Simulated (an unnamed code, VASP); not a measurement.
## Pd2PtS3 in VASP and in the unnamed code

```xyz
6
Lattice="4.5214 0.0000 0.0000 -2.2607 3.9157 0.0000 0.0000 0.0000 8.0228" Properties=species:S:1:pos:R:3 pbc="T T T"
Pd    0.0000    2.6105    4.0114
Pd    2.2607    1.3052    4.0114
Pt    0.0000    0.0000    4.0114
S     0.0000    2.6105    0.0000
S     2.2607    1.3052    0.0000
S     0.0000    0.0000    0.0000
```

Alike in both runs: task relaxation of cell and atoms; functional PBE; k mesh 6 × 6 × 2; occupations gaussian, width 0.1 eV; no spin polarisation.

```csv
,VASP,unnamed code
version,VASP 6.6.1,unnamed code
potentials or method,"VASP PAW PBE potentials, release 64 (Pd, Pt, S)","scalar-relativistic, plane waves, PAW"
plane-wave cutoff (eV),600,420
valence electrons in the cell,48,72
```

VASP gave:

```
gap on the k mesh at the Fermi level, each at its own relaxed structure (eV)  : none
relaxed volume (Å³/atom)                                                      : 15.79
relaxed length of the cell vector where the two differ most in proportion (Å) : 4.879
```

Which values does the unnamed code return?

gap on the k mesh at the Fermi level, each at its own relaxed structure (eV): none; relaxed volume (Å³/atom): 15.80; relaxed length of the cell vector where the two differ most in proportion (Å): 4.872.

A gap of «none» marks a metal or a gap that the smearing closes. VASP's potentials hold 48 valence electrons a cell and the unnamed code's 72, so a difference there can come from the potentials and not from the codes.

The k mesh is coarse, so the values compare programs but aren't converged. Neither program's run includes spin-orbit coupling. Noted on VASP's run: the volume moved by over 15 %.

Cost of the runs:

|  | VASP | unnamed code |
| --- | --- | --- |
| wall time | not given | 74 s |
| run on | 1 core | 1 thread |
| processor | AMD EPYC 7R13 (Zen 3) | Arm Neoverse V2 |
| launch command | `mpirun -np 1 vasp_std > vasp.out` | `dft run input.yaml --threads 1 --pin off --max-ram 2560MiB --backend cpu --events-out ev --progress --plain --runs-dir out` |

Each run was timed once on a shared host, so it is rough. The unnamed code's time covers its whole relaxation, of 13 steps. The unnamed code was a development build. These times show the scale of the cost.
